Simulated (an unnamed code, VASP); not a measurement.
## Ge: VASP beside the unnamed code

The input INCAR:

```
ALGO = Normal ; EDIFF = 1E-7
ENCUT = 520 ; GGA = PS
ISIF = 2 ; ISMEAR = -1
LASPH = T ; LCHARG = F
LREAL = F ; LWAVE = F
NBANDS = 21 ; NELM = 80
PREC = Accurate ; SIGMA = 0.05
```

File KPOINTS:

```
k-points
0
Gamma
  11 11 11
```

The input POSCAR:

```
Ge
1.0
    0.0000000000      2.8853454000      2.8287700000
    2.8853454000      0.0000000000      2.8287700000
    2.8853454000      2.8853454000      0.0000000000
Ge
2
Direct
    0.5000000000      0.5000000000      0.5000000000
    0.7500000000      0.7500000000      0.7500000000
```

Input for the unnamed code:

```yaml
crystal:
  lattice:
    - [0.0, 2.8853454, 2.82877]
    - [2.8853454, 0.0, 2.82877]
    - [2.8853454, 2.8853454, 0.0]
  atoms:
    - { symbol: Ge, position: [0.5, 0.5, 0.5] }
    - { symbol: Ge, position: [0.75, 0.75, 0.75] }
kpoints:
  mp_grid: { grid: [11, 11, 11] }
  band_path:
    path:
      - [0.0, 0.0, 0.0]
      - [0.0, 0.5, 0.5]
      - [0.25, 0.75, 0.5]
      - [0.0, 0.5, 0.0]
      - [0.0, 0.0, 0.0]
      - [0.5, 0.5, 0.0]
      - [0.38005, 0.61995, 0.0]
      - [-0.38005, 0.38005, 0.0]
      - [0.0, 0.0, 0.0]
    npoints: 5
scf:
  occupations: { method: fermi_dirac, width: 0.05 }
hamiltonian:
  xc: pbesol
  pseudopotentials: { kind: all_electron, lapw: { basis_error: 0.0005 } }
output:
  forces: true
  stress: true
  eigenvalues: true
```

Change from the starting cell: equal xx and yy strain of +2 %.

Alike in both runs: task single point; functional PBEsol; k mesh 11 × 11 × 11; occupations fermi-dirac, width 0.05 eV; no spin polarisation.

|  | VASP | unnamed code |
| --- | --- | --- |
| version | VASP 6.6.1 | unnamed code |
| potentials or method | VASP PAW PBE potentials, release 64 (Ge_d), cutoff 520 eV | all-electron LAPW, scalar-relativistic |

```csv
,VASP,unnamed code,unnamed code less VASP
pressure (GPa),-2.0,-1.9,+0.09
"traceless stress, the component that is largest in VASP (GPa)",0.87,0.87,0.000
```

VASP's potentials were made for PBE, not for PBEsol. The unnamed code ran all-electron here, and VASP with PAW potentials.

How long it took:

- unnamed code: 26 s of wall time on 1 thread of an Intel Xeon Platinum 8488C (Sapphire Rapids), started by `dft run input.yaml --threads 1 --pin off --max-ram 3072MiB --backend cpu --events-out ev --progress --plain --runs-dir out`.

Each time is that of a single run on a shared host, so it is rough. A run may also have computed things that aren't shown. The unnamed code was a development build. These times show the scale of the cost.
